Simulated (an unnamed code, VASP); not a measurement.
**Two plane-wave programs on GeCl2**

The input INCAR:

```
ALGO = Normal ; EDIFF = 1E-7
EDIFFG = -0.001 ; ENCUT = 500
GGA = PE ; GGA_COMPAT = F
IBRION = 2 ; ISIF = 3
ISMEAR = 0 ; LASPH = T
LCHARG = F ; LREAL = F
LWAVE = F ; NELM = 120
NELMIN = 4 ; NSW = 80
PREC = Accurate ; SIGMA = 0.01
```

File KPOINTS:

```
k-points
0
Gamma
  6 6 6
```

File POSCAR:

```
GeCl2
1.0
    0.0000000000      3.3096205066      3.3096205066
    3.3096205066      0.0000000000      3.3096205066
    3.3096205066      3.3096205066      0.0000000000
Ge Cl
1 2
Direct
    0.0000000000      0.0000000000      0.0000000000
    0.2500000000      0.2500000000      0.2500000000
    0.7500000000      0.7500000000      0.7500000000
```

Input for the unnamed code:

```yaml
crystal:
  lattice:
    - [0.0, 3.3096205066, 3.3096205066]
    - [3.3096205066, 0.0, 3.3096205066]
    - [3.3096205066, 3.3096205066, 0.0]
  atoms:
    - { symbol: Ge, position: [0.0, 0.0, 0.0] }
    - { symbol: Cl, position: [0.25, 0.25, 0.25] }
    - { symbol: Cl, position: [0.75, 0.75, 0.75] }
basis:
  ecutwfc: 420
kpoints:
  mp_grid: { grid: [6, 6, 6] }
hamiltonian:
  xc: pbe
scf:
  occupations: { method: fixed }
output:
  forces: true
  stress: true
  eigenvalues: true
  write_density: true
  write_potential: true
  elf: true
  volumetric_format: npy
relax:
  adjacent_minimum: "off"
  f_tol: 0.001
  max_steps: 60
  cell: { stress_tol: 0.01 }
```

Alike in both runs: task relaxation of cell and atoms; functional PBE; k mesh 6 × 6 × 6; no spin polarisation.

|  | VASP | unnamed code |
| --- | --- | --- |
| version | VASP 6.6.1 | unnamed code |
| potentials or method | VASP PAW PBE potentials, release 64 (Ge_d, Cl) | scalar-relativistic, plane waves, PAW |
| plane-wave cutoff (eV) | 500 | 420 |
| occupations | gaussian, width 0.01 eV | fixed |
| valence electrons in the cell | 28 | 28 |

The unnamed code gave:

- gap on the k mesh at the Fermi level, each at its own relaxed structure (eV): 2.67
- relaxed volume (Å³/atom): 24.18
- relaxed length of the cell vector where the two differ most in proportion (Å): 4.681

Question: Estimate VASP's values.

Answer: gap on the k mesh at the Fermi level, each at its own relaxed structure (eV): 2.67; relaxed volume (Å³/atom): 24.13; relaxed length of the cell vector where the two differ most in proportion (Å): 4.678.

How long it took:

|  | unnamed code | VASP |
| --- | --- | --- |
| wall time | 1.8 s | not given |
| run on | 1 thread | 1 core |
| processor | AMD EPYC 9R45 (Zen 5) | AMD EPYC (Zen 3) |
| launch command | `dft run input.yaml --threads 1 --pin off --max-ram 2048MiB --backend cpu --events-out ev --progress --plain --runs-dir out` | `mpirun -np 1 vasp_std > vasp.out` |

Each time is that of a single run on a host shared with other jobs, which can slow it. The unnamed code's time covers its whole relaxation, of 3 steps. The unnamed code was a development build. These times show the scale of the cost.
